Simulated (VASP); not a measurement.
# TiSi10N16 (a cell with a defect) in VASP: settings compared, part 2 of 2

VASP 6.6.1. Earlier steps stand in the parts before.

## 3. Single point, PBE

INCAR reads:

```
SYSTEM = TiSi10N16
ALGO = Normal
EDIFF = 1E-6
ENCUT = 520
GGA = PE
GGA_COMPAT = .False.
ISIF = 2
ISMEAR = -1
LASPH = .True.
LCHARG = .True.
LELF = .True.
LREAL = .False.
LVHAR = .True.
LWAVE = .False.
NBANDS = 85
NELECT = 136.0
NELM = 120
PREC = Accurate
SIGMA = 0.01
```

KPOINTS reads:

```
k-points
0
Gamma
  1 1 1
  0 0 0
```

POSCAR reads:

```
TiSi10N16
1.0
    7.6633883300      0.0000000000      0.0000000000
   -3.8316941700      6.6366889800      0.0000000000
    0.0000000000      0.0000000000      5.8522780000
Si Ti N
10 1 16
Direct
    0.2289782949      0.8189984518      0.3831313208
    0.8287606032      0.5997214894      0.1253171842
    0.1769955448      0.3993342174      0.3778817411
    0.5926009472      0.7733942355      0.3758533002
    0.7755228071      0.1848796898      0.1253405939
    0.2290168545      0.8189565635      0.8675408106
    0.8187471341      0.5903115261      0.6253489667
    0.1770324675      0.3993039312      0.8729499863
    0.5925868066      0.7733740447      0.8748338681
    0.7650429703      0.1889421071      0.6253651997
    0.3946196272      0.2256647862      0.1254388462
    0.3342048304      0.6597187262      0.3706327690
    0.6887681054      0.3466924557      0.1251071805
    0.9636084759      0.6819716900      0.3755060850
    0.2927928726      0.9359662655      0.1253209434
    0.6743875409      0.7119554667      0.1253363220
    0.3136760543      0.2882877299      0.3782593718
    0.0325145818      0.3406359718      0.1253949317
    0.7084483742      0.0374296582      0.3737139623
    0.3342101930      0.6596848237      0.8800475644
    0.6806394078      0.3458034582      0.6251439183
    0.9636610647      0.6819609919      0.8751733940
    0.3002476740      0.9357491392      0.6253450366
    0.6766367542      0.7180664959      0.6253573395
    0.3137335613      0.2882764291      0.8725800449
    0.0302310289      0.3350661763      0.6254461938
    0.7085137737      0.0374124809      0.8770012293
```

Potentials or basis: VASP PAW PBE potentials, release 64 (Si, Ti_sv, N).

On the command line:

```sh
> cat potpaw_PBE.64/Si/POTCAR potpaw_PBE.64/Ti_sv/POTCAR potpaw_PBE.64/N/POTCAR > POTCAR
> mpirun -np 1 vasp_gam > vasp.out
```

OUTCAR:

```text
SYSTEM = TiSi10N16
   EDIFF = 1E-6
   ENCUT = 520
   GGA = PE
   ISIF = 2
   ISMEAR = -1
   LASPH = .True.
   LREAL = .False.
   NELECT = 136.0
   NELM = 120
   PREC = Accurate

 ion  position               nearest neighbor table
   1  0.229  0.819  0.383-  23 1.62  15 1.70  14 1.76  12 1.77   6 2.83   4 2.98   6 3.02   3 3.04
                             2 3.06   7 3.07
   2  0.829  0.600  0.125-  13 1.68  22 1.72  14 1.72  16 1.78   7 2.93   7 2.93   5 3.00   1 3.06
                             6 3.06   9 3.10   4 3.10
   3  0.177  0.399  0.378-  17 1.65  12 1.74  26 1.75  18 1.76   8 2.90   8 2.96  11 2.99   1 3.04
                             4 3.04   5 3.05  10 3.09
   4  0.593  0.773  0.376-  12 1.72  24 1.73  16 1.75  19 1.76   9 2.92   9 2.93   1 2.98   3 3.04
                             7 3.09   2 3.10   5 3.10  10 3.13
   5  0.776  0.185  0.125-  13 1.67  18 1.72  27 1.75  19 1.75  10 2.93  10 2.93   2 3.00   8 3.05
                             3 3.05   4 3.10   9 3.10
   6  0.229  0.819  0.868-  23 1.62  15 1.70  22 1.76  20 1.77   1 2.83   9 2.98   1 3.02   8 3.04
                             2 3.06   7 3.07
   7  0.819  0.590  0.625-  21 1.63  14 1.76  22 1.76  24 1.79  10 2.89   2 2.93   2 2.93   1 3.07
                             6 3.07   9 3.09   4 3.09
   8  0.177  0.399  0.873-  25 1.65  20 1.74  26 1.75  18 1.76   3 2.90   3 2.96  11 2.99   6 3.04
                             9 3.04   5 3.05  10 3.09
   9  0.593  0.773  0.875-  20 1.72  24 1.73  16 1.75  27 1.76   4 2.92   4 2.93   6 2.98   8 3.04
                             7 3.09   2 3.10   5 3.10  10 3.13
  10  0.765  0.189  0.625-  21 1.63  26 1.76  19 1.79  27 1.79   7 2.89   5 2.93   5 2.93   3 3.09
                             8 3.09   9 3.13   4 3.13
  11  0.395  0.226  0.125-  25 1.76  17 1.76  15 1.95  13 1.96   8 2.99   3 2.99
  12  0.334  0.660  0.371-   4 1.72   3 1.74   1 1.77
  13  0.689  0.347  0.125-   5 1.67   2 1.68  11 1.96
  14  0.964  0.682  0.376-   2 1.72   7 1.76   1 1.76
  15  0.293  0.936  0.125-   6 1.70   1 1.70  11 1.95
  16  0.674  0.712  0.125-   9 1.75   4 1.75   2 1.78
  17  0.314  0.288  0.378-   3 1.65  11 1.76
  18  0.033  0.341  0.125-   5 1.72   8 1.76   3 1.76
  19  0.708  0.037  0.374-   5 1.75   4 1.76  10 1.79
  20  0.334  0.660  0.880-   9 1.72   8 1.74   6 1.77
  21  0.681  0.346  0.625-  10 1.63   7 1.63
  22  0.964  0.682  0.875-   2 1.72   7 1.76   6 1.76
  23  0.300  0.936  0.625-   1 1.62   6 1.62
  24  0.677  0.718  0.625-   9 1.73   4 1.73   7 1.79
  25  0.314  0.288  0.873-   8 1.65  11 1.76
  26  0.030  0.335  0.625-   8 1.75   3 1.75  10 1.76
  27  0.709  0.037  0.877-   5 1.75   9 1.76  10 1.79

  LATTYP: Found a hexagonal cell.
 ALAT       =     7.6633883300
 C/A-ratio  =     0.7636671597

  Lattice vectors:

 A1 = (   7.6633883300,   0.0000000000,   0.0000000000)
 A2 = (  -3.8316941700,   6.6366889800,   0.0000000000)
 A3 = (   0.0000000000,   0.0000000000,   5.8522780000)

Analysis of symmetry for initial positions (statically):
=====================================================================
 Subroutine PRICEL returns:
 Original cell was already a primitive cell.

 Routine SETGRP: Setting up the symmetry group for a
 hexagonal supercell.

 Subroutine GETGRP returns: Found  1 space group operations
 (whereof  1 operations were pure point group operations)
 out of a pool of 24 trial point group operations.

The static configuration has the point symmetry C_1 .

Analysis of symmetry for dynamics (positions and initial velocities):
=====================================================================
[... 119 lines left out ...]
   number of dos      NEDOS =    301   number of ions     NIONS =     27
   total plane-waves  NPLWV = 172800
   dimension x,y,z NGX =    60 NGY =   60 NGZ =   48
   dimension x,y,z NGXF=   120 NGYF=  120 NGZF=   96
   ions per type =              10   1  16
   NGX,Y,Z   is equivalent  to a cutoff of  13.02, 13.02, 13.64 a.u.
   NGXF,Y,Z  is equivalent  to a cutoff of  26.03, 26.03, 27.27 a.u.
 SYSTEM =  TiSi10N16
   PREC   = accura    normal or accurate (medium, high low for compatibility)
   ISTART =      0    job   : 0-new  1-cont  2-samecut
   ICHARG =      2    charge: 1-file 2-atom 10-const
   ISPIN  =      1    spin polarized calculation?
   LNONCOLLINEAR =      F non collinear calculations
   LSORBIT =      F    spin-orbit coupling
   LASPH  =      T    aspherical Exc in radial PAW
   ENCUT  =  520.0 eV  38.22 Ry    6.18 a.u.  14.25 14.25 10.88*2*pi/ulx,y,z
   NELM   =    120;   NELMIN=  2; NELMDL= -5     # of ELM steps
   EDIFF  = 0.1E-05   stopping-criterion for ELM
   LREAL  =      F    real-space projection
   EDIFFG = 0.1E-04   stopping-criterion for IOM
   NSW    =      0    number of steps for IOM
   IBRION =     -1    ionic relax: 0-MD 1-quasi-New 2-CG
   NFREE  =      0    steps in history (QN), initial steepest desc. (CG)
   ISIF   =      2    stress and relaxation
   ISYM   =      2    0-nonsym 1-usesym 2-fastsym
   POTIM  = 0.5000    time-step for ionic-motion
   TEBEG  =    0.0;   TEEND  =   0.0 temperature during run
   PSTRESS=    0.0 pullay stress
   NELECT =     136.0000    total number of electrons
   NUPDOWN=      -1.0000    fix difference up-down
   EMIN   =  10.00;   EMAX   =-10.00  energy-range for DOS
   EFERMI =   0.00;   METHOD = LEGACY
   ISMEAR =    -1;   SIGMA  =   0.01  broadening in eV -4-tet -1-fermi 0-gaus
   EFERMI_NEDOS =   21; number of points for ismear=-14 and -15
   IALGO  =     38    algorithm
   IMIX   =      4    mixing-type and parameters
     AMIX     =   0.40;   BMIX     =  1.00
     AMIX_MAG =   1.60;   BMIX_MAG =  1.00
  volume/ion in A,a.u.               =      11.02        74.39
  Fermi-wavevector in a.u.,A,eV,Ry     =   1.260923  2.382800 21.632283  1.589928
  Thomas-Fermi vector in A             =   2.394409
   LORBIT       =      0    0 simple, 1 ext, 2 COOP (PROOUT), +10 PAW based schemes
   GGA     = PE    functional components
   LHFCALC =     F    Hartree Fock is set to
   AEXX    =    0.0000 exact exchange contribution
   IVDW    =     0    specifies the selected vdW correction
   LEPSILON=     F    determine dielectric tensor
   LRPA    =     F    only Hartree local field effects (RPA)
 non-spin polarized calculation
  energy-cutoff  :      520.00
  volume of cell :      297.64
 maximum number of plane-waves:      3980
 NGX is ok and might be reduce to    60
   NGX = 29   NGY = 29   NGZ = 21

 number of electron     135.9999991 magnetization

 Free energy of the ion-electron system (eV)
  ---------------------------------------------------
  ext. energy  EPLUGINS =         0.00000000
  ---------------------------------------------------
  free energy    TOTEN  =      -186.95556805 eV

  energy without entropy =     -186.95556805  energy(sigma->0) =     -186.95556805

 E-fermi :   6.6878     XC(G=0): -10.7062

 val. band max:        6.4175831218   @ k =   0.0000   0.0000   0.0000
 cond. band min:       9.5802068616   @ k =   0.0000   0.0000   0.0000
 fundamental gap:      3.1626237399
 Fermi energy:         6.6878368768

 k-point     1 :       0.0000    0.0000    0.0000
  band No.  band energies     occupation
      1     -48.8863      2.00000
      2     -25.3757      2.00000
      3     -25.3194      2.00000
      4     -25.2527      2.00000
      5     -12.3877      2.00000
      6     -11.0902      2.00000
[... 72 lines left out ...]
     79      11.6090      0.00000
     80      11.8157      0.00000
 [bands above 80 left out]

------------------------ aborting loop because EDIFF is reached ----------------------------------------

  FORCE on cell =-STRESS in cart. coord.  units (eV):
  Direction    XX          YY          ZZ          XY          YZ          ZX
  --------------------------------------------------------------------------------------
  -------------------------------------------------------------------------------------
  Total       57.4287123     47.2410297     69.2269537     -2.5944312     -0.0038205     -0.0000776
  in kB      309.1308966    254.2919962    372.6392153    -13.9654681     -0.0205651     -0.0004176
  external PRESSURE =     312.0207027 kB  Pullay stress =       0.0000000 kB

 VOLUME and BASIS-vectors are now :
 -----------------------------------------------------------------------------
  energy-cutoff  :      520.00
  volume of cell :      297.64
      direct lattice vectors                 reciprocal lattice vectors
     7.663388330  0.000000000  0.000000000     0.130490582  0.075338772  0.000000000
    -3.831694170  6.636688980  0.000000000     0.000000000  0.150677545  0.000000000
     0.000000000  0.000000000  5.852278000     0.000000000  0.000000000  0.170873632

 POSITION                                       TOTAL-FORCE (eV/Angst)
 -----------------------------------------------------------------------------------
     -1.38340      5.43544      2.24219        -0.004261     -0.008433     -0.020337
      4.05317      3.98016      0.73339        -0.026460      0.019401      0.000699
     -0.17374      2.65026      2.21147        -0.035034      0.017391     -0.006216
      1.57792      5.13278      2.19960         0.011070     -0.001394     -0.005005
      5.23473      1.22699      0.73353         0.001079      0.003420      0.000268
     -1.38295      5.43516      5.07709        -0.010188     -0.003552      0.018565
[... 19 lines left out ...]
     -1.05220      2.22373      3.66029         0.013106      0.001497     -0.003748
      5.28626      0.24829      5.13246        -0.000905      0.007143     -0.001993
 -----------------------------------------------------------------------------------
    total drift:                                0.000086      0.000075      0.000176

  FREE ENERGIE OF THE ION-ELECTRON SYSTEM (eV)
  ---------------------------------------------------
  free  energy   TOTEN  =      -186.9555680454 eV

  energy  without entropy=     -186.9555680454  energy(sigma->0) =     -186.95556805
```

Wall time 79 s (1 thread of Intel Xeon 8481C, shared host); peak memory 0.39 GiB.

What came out:

```yaml
Free_energy: -186.9556 eV
Largest_force: 0.066 eV/Å
```

Forces on the atoms (eV/Å):
```
Si  -0.004 -0.008 -0.020
Si  -0.026  0.019  0.001
Si  -0.035  0.017 -0.006
Si   0.011 -0.001 -0.005
Si   0.001  0.003  0.000
Si  -0.010 -0.004  0.019
Si  -0.020  0.036 -0.002
Si  -0.037  0.016  0.005
Si   0.015  0.001  0.006
Si   0.018 -0.035 -0.002
Ti   0.057 -0.033 -0.002
N   -0.015 -0.005  0.000
N   -0.017 -0.008  0.007
N    0.012  0.009  0.000
N   -0.009 -0.007  0.003
N    0.020 -0.008  0.002
N    0.006 -0.009  0.010
N    0.005  0.006  0.003
N    0.004  0.007  0.000
N   -0.015 -0.004  0.002
N   -0.005  0.001  0.002
N    0.007  0.006 -0.003
N    0.006  0.006  0.000
N    0.015 -0.006 -0.002
N    0.005 -0.008 -0.011
N    0.013  0.001 -0.004
N   -0.001  0.007 -0.002
```

Caveat: the k points lie up to 1.07 Å⁻¹ apart, too coarse for converged energies, forces and pressures; the cell carries a net charge on a neutralising background, which shifts energy and pressure; the cell is charged against a uniform background, so pressure and absolute levels hang on convention.

## 4. Single point, PBE0

POSCAR reads:

```
TiSi10N16
1.0
    7.6633883300      0.0000000000      0.0000000000
   -3.8316941700      6.6366889800      0.0000000000
    0.0000000000      0.0000000000      5.8522780000
Si Ti N
10 1 16
Direct
    0.2289782700      0.8189984400      0.3831313000
    0.8287606000      0.5997215600      0.1253172300
    0.1769956200      0.3993342900      0.3778817100
    0.5926010000      0.7733942300      0.3758533200
    0.7755227700      0.1848797100      0.1253406200
    0.2290167800      0.8189565000      0.8675408700
    0.8187471900      0.5903115100      0.6253488900
    0.1770325300      0.3993039400      0.8729499600
    0.5925868100      0.7733740200      0.8748338900
    0.7650429900      0.1889421100      0.6253651400
    0.3946196000      0.2256648200      0.1254388200
    0.3342048300      0.6597187600      0.3706327300
    0.6887681100      0.3466924500      0.1251071700
    0.9636084300      0.6819716900      0.3755060100
    0.2927929200      0.9359663400      0.1253208800
    0.6743875400      0.7119555400      0.1253362700
    0.3136760200      0.2882876600      0.3782593500
    0.0325146200      0.3406359900      0.1253949100
    0.7084482900      0.0374295900      0.3737140100
    0.3342101400      0.6596848400      0.8800475100
    0.6806393900      0.3458033900      0.6251439700
    0.9636610500      0.6819610600      0.8751733100
    0.3002476100      0.9357491000      0.6253450300
    0.6766367800      0.7180665700      0.6253572700
    0.3137335300      0.2882764200      0.8725800700
    0.0302310000      0.3350662100      0.6254462300
    0.7085138000      0.0374124900      0.8770012200
```

INCAR.step1 reads:

```
SYSTEM = TiSi10N16
PREC     = Accurate       ! precision mode
ENCUT    = 520            ! plane-wave cutoff, eV
EDIFF    = 1E-5           ! SCF threshold, eV
ISMEAR   = -1             ! smearing method
SIGMA    = 0.01           ! smearing width, eV
LREAL    = .FALSE.        ! projectors in reciprocal space
LASPH    = .TRUE.         ! aspherical terms in the spheres
NELM     = 120            ! most SCF steps
ALGO     = Normal         ! electronic algorithm
ISIF     = 2              ! what is computed and relaxed
LWAVE    = .TRUE.         ! write WAVECAR
LCHARG   = .FALSE.        ! write CHGCAR
GGA      = PE             ! functional
NELECT   = 136.0        
NBANDS   = 85             ! bands
GGA_COMPAT= .FALSE.
```

INCAR.step2 reads:

```
SYSTEM = TiSi10N16
PREC     = Accurate       ! precision mode
ENCUT    = 520            ! plane-wave cutoff, eV
EDIFF    = 1E-6           ! SCF threshold, eV
ISMEAR   = -1             ! smearing method
SIGMA    = 0.01           ! smearing width, eV
LREAL    = .FALSE.        ! projectors in reciprocal space
LASPH    = .TRUE.         ! aspherical terms in the spheres
NELM     = 120            ! most SCF steps
ALGO     = Normal         ! electronic algorithm
ISIF     = 2              ! what is computed and relaxed
LWAVE    = .FALSE.        ! write WAVECAR
LCHARG   = .FALSE.        ! write CHGCAR
GGA      = PE             ! functional
LHFCALC  = .TRUE.         ! exact exchange
AEXX     = 0.25           ! exact-exchange fraction
PRECFOCK = Fast         
ISTART   = 1            
NELECT   = 136.0        
NBANDS   = 85             ! bands
GGA_COMPAT= .FALSE.
```

KPOINTS reads:

```
regular mesh
0
G
  1 1 1
  0 0 0
```

On the command line:

```sh
> cat potpaw_PBE.64/Si/POTCAR potpaw_PBE.64/Ti_sv/POTCAR potpaw_PBE.64/N/POTCAR > POTCAR
> cp INCAR.step1 INCAR
> mpirun -np 1 vasp_gam > vasp.out
> cp INCAR.step2 INCAR
> mpirun -np 1 vasp_gam > vasp.out
```

Run time: 5.2 min. Hardware: 1 thread of Intel Xeon (Emerald Rapids), shared host; peak memory 0.48 GiB.

Results (log left out):

```
Free energy   : -249.7591 eV
Largest force : 0.464 eV/Å
```

Forces on the atoms (eV/Å):
```
Si   0.037  0.041  0.055
Si  -0.017 -0.011  0.001
Si   0.129 -0.033 -0.016
Si   0.003 -0.011  0.007
Si   0.038  0.103  0.000
Si   0.030  0.046 -0.057
Si  -0.041 -0.088 -0.003
Si   0.127 -0.035  0.015
Si   0.006 -0.008 -0.006
Si  -0.041  0.114 -0.002
Ti  -0.323  0.119 -0.002
N    0.010  0.011  0.029
N    0.083  0.031  0.008
N    0.008 -0.087 -0.034
N   -0.043 -0.072  0.004
N   -0.032 -0.004  0.002
N   -0.145  0.104 -0.421
N   -0.015 -0.059  0.003
N   -0.030  0.044 -0.027
N    0.010  0.013 -0.028
N    0.433  0.166  0.003
N    0.003 -0.090  0.030
N   -0.024 -0.456  0.000
N   -0.068 -0.005 -0.002
N   -0.147  0.105  0.419
N    0.044  0.018 -0.004
N   -0.035  0.044  0.024
```

Levels at points of the mesh, in eV from the Fermi level:
| k point | band 65 | band 66 | band 67 | band 68 | band 69 | band 70 | band 71 | band 72 |
| --- | --- | --- | --- | --- | --- | --- | --- | --- |
| (0.00, 0.00, 0.00) | -0.69 | -0.62 | -0.36 | -0.34 | 5.28 | 5.64 | 5.68 | 5.78 |

Caveat: the k points lie up to 1.07 Å⁻¹ apart, too coarse for converged energies, forces and pressures; the cell carries a net charge on a neutralising background, which shifts energy and pressure; the cell is charged against a uniform background, so pressure and absolute levels hang on convention; the PAW data sets were made with another functional, which shifts forces and pressure a little.
